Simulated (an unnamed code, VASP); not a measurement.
**Zn2CdS3 in VASP and in the unnamed code**

Contents of INCAR:

```
PREC = Accurate ; ENCUT = 520
EDIFF = 1E-6 ; ISMEAR = 0
SIGMA = 0.1 ; LREAL = F
LASPH = T ; NELM = 60
ALGO = Normal ; ISIF = 2
LWAVE = F ; LCHARG = F
GGA = PE ; NBANDS = 36
```

File KPOINTS:

```
regular mesh
0
Gamma
  6 6 6
```

POSCAR

```
Zn2CdS3
1.0
   -1.9412111000      1.9412111000      8.2358611800
    1.9412111000     -1.9412111000      8.2358611800
    1.9412111000      1.9412111000     -8.2358611800
Zn Cd S
2 1 3
Direct
    0.4166666700      0.9166666700      0.5000000000
    0.0833333300      0.5833333300      0.5000000000
    0.7500000000      0.2500000000      0.5000000000
    0.6666666700      0.6666666700      0.0000000000
    0.3333333300      0.3333333300      0.0000000000
    0.0000000000      0.0000000000      0.0000000000
```

Input for the unnamed code:

```yaml
crystal:
  lattice:
    - [-1.9412111, 1.9412111, 8.23586118]
    - [1.9412111, -1.9412111, 8.23586118]
    - [1.9412111, 1.9412111, -8.23586118]
  atoms:
    - { symbol: Zn, position: [0.41666667, 0.91666667, 0.5] }
    - { symbol: Zn, position: [0.08333333, 0.58333333, 0.5] }
    - { symbol: Cd, position: [0.75, 0.25, 0.5] }
    - { symbol: S, position: [0.66666667, 0.66666667, 0.0] }
    - { symbol: S, position: [0.33333333, 0.33333333, 0.0] }
    - { symbol: S, position: [0.0, 0.0, 0.0] }
basis:
  ecutwfc: 420
kpoints:
  mp_grid: { grid: [6, 6, 6] }
hamiltonian:
  xc: pbe
scf:
  occupations: { method: gaussian, width: 0.1 }
  lower_state_search: "off"
output:
  forces: true
  stress: true
  eigenvalues: true
```

Alike in both runs: task single point; functional PBE; k mesh 6 × 6 × 6; occupations gaussian, width 0.1 eV; no spin polarisation.

|  | VASP | unnamed code |
| --- | --- | --- |
| version | VASP 6.6.1 | unnamed code |
| potentials or method | VASP PAW PBE potentials, release 64 (Zn, Cd, S) | scalar-relativistic, plane waves, PAW |
| plane-wave cutoff (eV) | 520 | 420 |
| valence electrons in the cell | 54 | 62 |

```tsv
	VASP	unnamed code	unnamed code less VASP
gap on the k mesh at the Fermi level (eV)	1.75	1.74	-0.009
least direct gap on the mesh (eV)	1.75	1.74	-0.009
pressure (GPa)	6.1	5.7	-0.34
rms of the force components (eV/Å)	0.658	0.639	-0.0190
```

Atom by atom the forces differ by 0.019 eV/Å (rms over components). VASP's potentials hold 54 valence electrons a cell and the unnamed code's 62, so a difference there can come from the potentials and not from the codes.

How long it took:

|  | VASP | unnamed code |
| --- | --- | --- |
| wall time | not given | 13 s |
| run on | 1 core | 1 thread |
| processor | Intel Xeon Platinum 8559C (Emerald Rapids) | Arm Neoverse V2 |
| launch command | `mpirun -np 1 vasp_std > vasp.out` | `dft run input.yaml --threads 1 --pin off --max-ram 2560MiB --backend cpu --events-out ev --progress --plain --runs-dir out` |

Each run was timed once on a shared host, so it is rough. A time includes anything else that the run computed. The unnamed code was a development build. These times show the scale of the cost.
